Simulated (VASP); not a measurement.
Runs of VASP 6.6.1 on GeCN2. The structure is that of space group R-3m (No. 166), or close to it. The cells are those of the table. 

```tsv
cell	gap on the mesh (eV)	pressure (GPa)	largest force (eV/Å)
a = 5.385 Å, angles 38.9°, 4 atoms	(c)	-6.0	0.69
a = 5.249 Å, angles 40.0°, 4 atoms	0.77	(b)	2.18
a = 5.431 Å, angles 38.6°, 4 atoms	1.08	-8.6	1.49
a = 5.295 Å, angles 39.6°, 4 atoms	0.84	(a)	1.14
a = 5.340 Å, angles 39.3°, 4 atoms	0.92	-3.2	0.18
```

Alike in all rows: task single point; level PBEsol; potentials or basis VASP PAW PBE potentials, release 64 (Ge_d, C, N); no spin polarisation; k mesh 6 × 6 × 6; cutoff (eV) 600; smearing gaussian 0.05 eV.

Question: Fill in the values left out.

Answer: (a) -0.2; (b) 3.0; (c) 1.00.

Caveats: the PAW data sets were made with another functional, which shifts forces and pressure a little; the stress differs along the axes, from -11 to -4 GPa (at least some runs); the stress differs along the axes, from -3 to 15 GPa (at least some runs); the stress differs along the axes, from -18 to -4 GPa (at least some runs); the stress differs along the axes, from -3 to 6 GPa (at least some runs); the cell stands under tension (at least some runs).

A k mesh can miss the band edges, and the runs leave out spin-orbit coupling on Ge.

Run times: 5 timed runs behind this (PBEsol single point; inputs of 4 atoms) needed 60 to 91 s of wall time each (median 67 s), on one MPI rank of Intel Xeon (Emerald Rapids) or Intel Xeon 8481C. Launch command: `mpirun -np 1 vasp_std > vasp.out`. The hosts were shared with other jobs, which can slow a run.
